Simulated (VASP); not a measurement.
# K (P-1) in VASP: a series of runs

K is run at these levels: PBEsol; tasks: single point.

All numbers are computed with VASP 6.6.1; they aren't measurements. Logs are shortened: lines on timing, memory, paths and dates and some standing lists are left out, and cuts for length are marked.

**1. The cell of the first run**

The typed cell holds 1 atom: a = 10.288 Å, b = 9.828 Å, c = 4.346 Å, α = 90.81°, β = 90.41°, γ = 89.59°.

**2. Single point, PBEsol**

Contents of INCAR:

```
SYSTEM = K
  PREC = Accurate
  ENCUT = 520
  EDIFF = 1E-6
  ISMEAR = 0
  SIGMA = 0.05
  LREAL = .False.
  LASPH = .True.
  NELM = 80
  ALGO = Normal
  ISIF = 2
  LWAVE = .False.
  LCHARG = .False.
  GGA = PS
  NBANDS = 10
```

Contents of KPOINTS:

```
Automatic mesh
0
Gamma
  2 2 5
  0 0 0
```

Contents of POSCAR:

```
K
1.0
   10.2879550000      0.0361590000     -0.0363070000
    0.0361590000      9.8271930000     -0.0701010000
   -0.0155770000     -0.0300770000      4.3461710000
K
1
Direct
    0.0034990000      0.0002900000      0.0018150000
```

Potentials or basis: VASP PAW PBE potentials, release 64 (K_sv).

On the command line:

```sh
> cat potpaw_PBE.64/K_sv/POTCAR > POTCAR
> mpirun -np 1 vasp_std > vasp.out
```

OUTCAR:

```text
SYSTEM = K
   PREC = Accurate
   ENCUT = 520
   EDIFF = 1E-6
   ISMEAR = 0
   LREAL = .False.
   LASPH = .True.
   NELM = 80
   ISIF = 2
   GGA = PS

 ion  position               nearest neighbor table
   1  0.003  0.000  0.002-

  LATTYP: Found a triclinic cell.
 ALAT       =    11.1970206887
 B/A-ratio  =     2.0307625956
 C/A-ratio  =     0.3881660225
 COS(alpha) =     0.0003791649
 COS(beta)  =     0.3947238203
 COS(gamma) =     0.8287277815

  Lattice vectors:

 A1 = (  10.3035320000,   0.0662360000,  -4.3824780000)
 A2 = (  20.5397510000,  -9.7548750000,  -0.0025130000)
 A3 = (   0.0155770000,   0.0300770000,  -4.3461710000)

Analysis of symmetry for initial positions (statically):
=====================================================================
 Subroutine PRICEL returns:
 Original cell was already a primitive cell.

 Routine SETGRP: Setting up the symmetry group for a
 triclinic supercell.

 Subroutine GETGRP returns: Found  2 space group operations
 (whereof  1 operations were pure point group operations)
 out of a pool of  2 trial point group operations.

The static configuration has the point symmetry C_1 .
 The point group associated with its full space group is S_2 .

Analysis of symmetry for dynamics (positions and initial velocities):
=====================================================================
 Subroutine PRICEL returns:
 Original cell was already a primitive cell.

 Routine SETGRP: Setting up the symmetry group for a
 triclinic supercell.

 Subroutine GETGRP returns: Found  2 space group operations
 (whereof  1 operations were pure point group operations)
 out of a pool of  2 trial point group operations.

The dynamic configuration has the point symmetry C_1 .
 The point group associated with its full space group is S_2 .

 Subroutine INISYM returns: Found  2 space group operations
 (whereof  1 operations are pure point group operations),
 and found     1 'primitive' translations

----------------------------------------------------------------------------------------

                                     Primitive cell

  volume of cell :     439.3725

  direct lattice vectors                    reciprocal lattice vectors
    10.287955000  0.036159000 -0.036307000     0.097203516 -0.000355191  0.000345927
     0.036159000  9.827193000 -0.070101000    -0.000355191  0.101764779  0.000702974
    -0.015577000 -0.030077000  4.346171000     0.000806289  0.001638435  0.230101816

  length of vectors
    10.288082608  9.827509546  4.346302984     0.097204781  0.101767827  0.230109062

  position of ions in fractional coordinates (direct lattice)
     0.003499000  0.000290000  0.001815000

  ion indices of the primitive-cell ions
   primitive index   ion index
                 1           1

----------------------------------------------------------------------------------------

 KPOINTS: Automatic mesh

Automatic generation of k-mesh.
 Grid dimensions read from file:
 generate k-points for:    2    2    5

 Generating k-lattice:

  Cartesian coordinates                     Fractional coordinates (reciprocal lattice)
     0.048601758 -0.000177596  0.000172963     0.500000000  0.000000000  0.000000000
    -0.000177596  0.050882389  0.000351487    -0.000000000  0.500000000 -0.000000000
     0.000161258  0.000327687  0.046020363     0.000000000  0.000000000  0.200000000

  Length of vectors
     0.048602390  0.050883913  0.046021812

  Shift w.r.t. Gamma in fractional coordinates (k-lattice)
     0.000000000  0.000000000  0.000000000

 Subroutine IBZKPT returns following result:
 ===========================================

 Found     12 irreducible k-points:

 Following reciprocal coordinates:
            Coordinates               Weight
  0.000000  0.000000  0.000000      1.000000
  0.500000 -0.000000 -0.000000      1.000000
 -0.000000  0.500000 -0.000000      1.000000
  0.500000  0.500000 -0.000000      1.000000
  0.000000 -0.000000  0.200000      2.000000
  0.500000  0.000000  0.200000      2.000000
  0.000000  0.500000  0.200000      2.000000
  0.500000  0.500000  0.200000      2.000000
  0.000000  0.000000  0.400000      2.000000
  0.500000 -0.000000  0.400000      2.000000
  0.000000  0.500000  0.400000      2.000000
  0.500000  0.500000  0.400000      2.000000
   k-points           NKPTS =     12   k-points in BZ     NKDIM =     12   number of bands    NBANDS=     10
   number of dos      NEDOS =    301   number of ions     NIONS =      1
   total plane-waves  NPLWV = 204800
   dimension x,y,z NGX =    80 NGY =   80 NGZ =   32
   dimension x,y,z NGXF=   160 NGYF=  160 NGZF=   64
   ions per type =               1
   NGX,Y,Z   is equivalent  to a cutoff of  12.93, 13.53, 12.24 a.u.
   NGXF,Y,Z  is equivalent  to a cutoff of  25.85, 27.07, 24.48 a.u.
 SYSTEM =  K
   PREC   = accura    normal or accurate (medium, high low for compatibility)
   ISTART =      0    job   : 0-new  1-cont  2-samecut
   ICHARG =      2    charge: 1-file 2-atom 10-const
   ISPIN  =      1    spin polarized calculation?
   LNONCOLLINEAR =      F non collinear calculations
   LSORBIT =      F    spin-orbit coupling
   LASPH  =      T    aspherical Exc in radial PAW
   ENCUT  =  520.0 eV  38.22 Ry    6.18 a.u.  19.13 18.27  8.08*2*pi/ulx,y,z
   NELM   =     80;   NELMIN=  2; NELMDL= -5     # of ELM steps
   EDIFF  = 0.1E-05   stopping-criterion for ELM
   LREAL  =      F    real-space projection
[... 7 lines left out ...]
   TEBEG  =    0.0;   TEEND  =   0.0 temperature during run
   PSTRESS=    0.0 pullay stress
   NELECT =       9.0000    total number of electrons
   NUPDOWN=      -1.0000    fix difference up-down
   EMIN   =  10.00;   EMAX   =-10.00  energy-range for DOS
   EFERMI =   0.00;   METHOD = LEGACY
   ISMEAR =     0;   SIGMA  =   0.05  broadening in eV -4-tet -1-fermi 0-gaus
   EFERMI_NEDOS =   21; number of points for ismear=-14 and -15
   IALGO  =     38    algorithm
   IMIX   =      4    mixing-type and parameters
     AMIX     =   0.40;   BMIX     =  1.00
     AMIX_MAG =   1.60;   BMIX_MAG =  1.00
  volume/ion in A,a.u.               =     439.37      2965.03
  Fermi-wavevector in a.u.,A,eV,Ry     =   0.447931  0.846467  2.729906  0.200642
  Thomas-Fermi vector in A             =   1.427117
   LORBIT       =      0    0 simple, 1 ext, 2 COOP (PROOUT), +10 PAW based schemes
   GGA     = PS    functional components
   LHFCALC =     F    Hartree Fock is set to
   AEXX    =    0.0000 exact exchange contribution
   IVDW    =     0    specifies the selected vdW correction
   LEPSILON=     F    determine dielectric tensor
   LRPA    =     F    only Hartree local field effects (RPA)
 non-spin polarized calculation
 Gauss-broadening in eV      SIGMA  =   0.05
  energy-cutoff  :      520.00
  volume of cell :      439.37
 maximum number of plane-waves:     11861
 NGX is ok and might be reduce to    80
   NGX = 39   NGY = 37   NGZ = 17

 number of electron       9.0000001 magnetization

 Free energy of the ion-electron system (eV)
  ---------------------------------------------------
  ext. energy  EPLUGINS =         0.00000000
  ---------------------------------------------------
  free energy    TOTEN  =        -0.57081920 eV

  energy without entropy =       -0.56367730  energy(sigma->0) =       -0.56724825

 E-fermi :  -2.1629     XC(G=0):  -2.0305

 val. band max:       -2.1858121613   @ k =   0.0000   0.5000   0.2000
 cond. band min:      -2.1569692819   @ k =   0.5000   0.5000   0.2000
 fundamental gap:      0.0288428794
 Fermi energy:        -2.1629073024

 k-point     1 :       0.0000    0.0000    0.0000
  band No.  band energies     occupation
      1     -34.4793      2.00000
      2     -18.0293      2.00000
      3     -18.0290      2.00000
      4     -17.9507      2.00000
      5      -2.6069      2.00000
      6      -0.6157      0.00000
      7      -0.5536      0.00000
      8      -0.0663      0.00000
      9       0.1656      0.00000
     10       0.7638      0.00000

 k-point     2 :       0.5000   -0.0000   -0.0000
  band No.  band energies     occupation
      1     -34.4793      2.00000
      2     -18.0293      2.00000
      3     -18.0290      2.00000
      4     -17.9507      2.00000
      5      -2.5783      2.00000
      6      -0.9616      0.00000
      7      -0.5126      0.00000
      8       0.1312      0.00000
      9       0.5323      0.00000
     10       0.8351      0.00000

 k-point     3 :      -0.0000    0.5000   -0.0000
  band No.  band energies     occupation
      1     -34.4793      2.00000
      2     -18.0293      2.00000
      3     -18.0290      2.00000
      4     -17.9507      2.00000
      5      -2.5651      2.00000
      6      -0.9851      0.00000
      7      -0.5558      0.00000
      8       0.1499      0.00000
      9       0.4556      0.00000
     10       0.9242      0.00000

 k-point     4 :       0.5000    0.5000   -0.0000
  band No.  band energies     occupation
      1     -34.4793      2.00000
      2     -18.0293      2.00000
      3     -18.0290      2.00000
      4     -17.9507      2.00000
      5      -2.5386      2.00000
      6      -0.9189      0.00000
      7      -0.8721      0.00000
      8       0.0275      0.00000
      9       0.8408      0.00000
     10       0.9581      0.00000

 k-point     5 :       0.0000   -0.0000    0.2000
  band No.  band energies     occupation
      1     -34.4781      2.00000
      2     -18.0267      2.00000
      3     -18.0264      2.00000
      4     -17.9772      2.00000
      5      -2.2310      1.94584
      6      -0.3811      0.00000
      7      -0.3254      0.00000
      8       0.2758      0.00000
      9       0.4693      0.00000
     10       1.0415      0.00000

 k-point     6 :       0.5000    0.0000    0.2000
  band No.  band energies     occupation
      1     -34.4781      2.00000
      2     -18.0267      2.00000
      3     -18.0264      2.00000
      4     -17.9771      2.00000
      5      -2.1999      1.70463
      6      -0.6940      0.00000
      7      -0.2901      0.00000
      8       0.4535      0.00000
      9       0.8244      0.00000
     10       1.0781      0.00000

 k-point     7 :       0.0000    0.5000    0.2000
  band No.  band energies     occupation
      1     -34.4781      2.00000
      2     -18.0267      2.00000
      3     -18.0264      2.00000
      4     -17.9771      2.00000
      5      -2.1858      1.48292
      6      -0.7171      0.00000
      7      -0.3289      0.00000
      8       0.4707      0.00000
      9       0.7511      0.00000
     10       1.1529      0.00000

 k-point     8 :       0.5000    0.5000    0.2000
  band No.  band energies     occupation
      1     -34.4781      2.00000
      2     -18.0267      2.00000
      3     -18.0264      2.00000
      4     -17.9771      2.00000
      5      -2.1570      0.86662
      6      -0.6573      0.00000
      7      -0.6130      0.00000
      8       0.3373      0.00000
      9       1.0584      0.00000
     10       1.2149      0.00000

 k-point     9 :       0.0000    0.0000    0.4000
  band No.  band energies     occupation
      1     -34.4760      2.00000
      2     -18.0224      2.00000
      3     -18.0221      2.00000
      4     -18.0194      2.00000
      5      -1.1919      0.00000
      6       0.2088      0.00000
      7       0.2409      0.00000
      8       0.2983      0.00000
      9       1.3333      0.00000
     10       1.4859      0.00000

 k-point    10 :       0.5000   -0.0000    0.4000
  band No.  band energies     occupation
      1     -34.4760      2.00000
      2     -18.0224      2.00000
      3     -18.0221      2.00000
      4     -18.0194      2.00000
      5      -1.1571      0.00000
      6       0.0249      0.00000
      7       0.2579      0.00000
      8       0.3417      0.00000
      9       1.2734      0.00000
     10       1.4724      0.00000

 k-point    11 :       0.0000    0.5000    0.4000
  band No.  band energies     occupation
      1     -34.4760      2.00000
      2     -18.0224      2.00000
      3     -18.0221      2.00000
      4     -18.0194      2.00000
      5      -1.1418      0.00000
      6       0.0055      0.00000
      7       0.2352      0.00000
      8       0.3589      0.00000
      9       1.2682      0.00000
     10       1.4907      0.00000

 k-point    12 :       0.5000    0.5000    0.4000
  band No.  band energies     occupation
      1     -34.4760      2.00000
      2     -18.0224      2.00000
      3     -18.0221      2.00000
      4     -18.0194      2.00000
      5      -1.1095      0.00000
      6       0.0408      0.00000
      7       0.0726      0.00000
      8       0.4012      0.00000
      9       1.2389      0.00000
     10       1.3476      0.00000

------------------------ aborting loop because EDIFF is reached ----------------------------------------

  FORCE on cell =-STRESS in cart. coord.  units (eV):
  Direction    XX          YY          ZZ          XY          YZ          ZX
  --------------------------------------------------------------------------------------
  -------------------------------------------------------------------------------------
  Total       -0.0182720     -0.0312587     -0.1454149     -0.0001566      0.0009707      0.0005251
  in kB       -0.0666291     -0.1139851     -0.5302574     -0.0005711      0.0035397      0.0019146
  external PRESSURE =      -0.2369572 kB  Pullay stress =       0.0000000 kB

 VOLUME and BASIS-vectors are now :
 -----------------------------------------------------------------------------
  energy-cutoff  :      520.00
  volume of cell :      439.37
      direct lattice vectors                 reciprocal lattice vectors
    10.287955000  0.036159000 -0.036307000     0.097203516 -0.000355191  0.000345927
     0.036159000  9.827193000 -0.070101000    -0.000355191  0.101764779  0.000702974
    -0.015577000 -0.030077000  4.346171000     0.000806289  0.001638435  0.230101816

 POSITION                                       TOTAL-FORCE (eV/Angst)
 -----------------------------------------------------------------------------------
      0.03598      0.00292      0.00774        -0.000000      0.000000      0.000000
 -----------------------------------------------------------------------------------
    total drift:                               -0.000002      0.000000     -0.000000

  FREE ENERGIE OF THE ION-ELECTRON SYSTEM (eV)
  ---------------------------------------------------
  free  energy   TOTEN  =        -0.5708191975 eV

  energy  without entropy=       -0.5636772964  energy(sigma->0) =       -0.56724825
```

It took 2.4 min on 1 thread of AMD EPYC 7R13, shared host; peak memory 0.44 GiB.

What came out:

| Property | Result |
| --- | --- |
| Free energy | -0.5708 eV |
| Pressure | 0.0 GPa |

Caveat: the PAW data sets were made with another functional, which shifts forces and pressure a little.

(Part 1 of 2 ends here.)
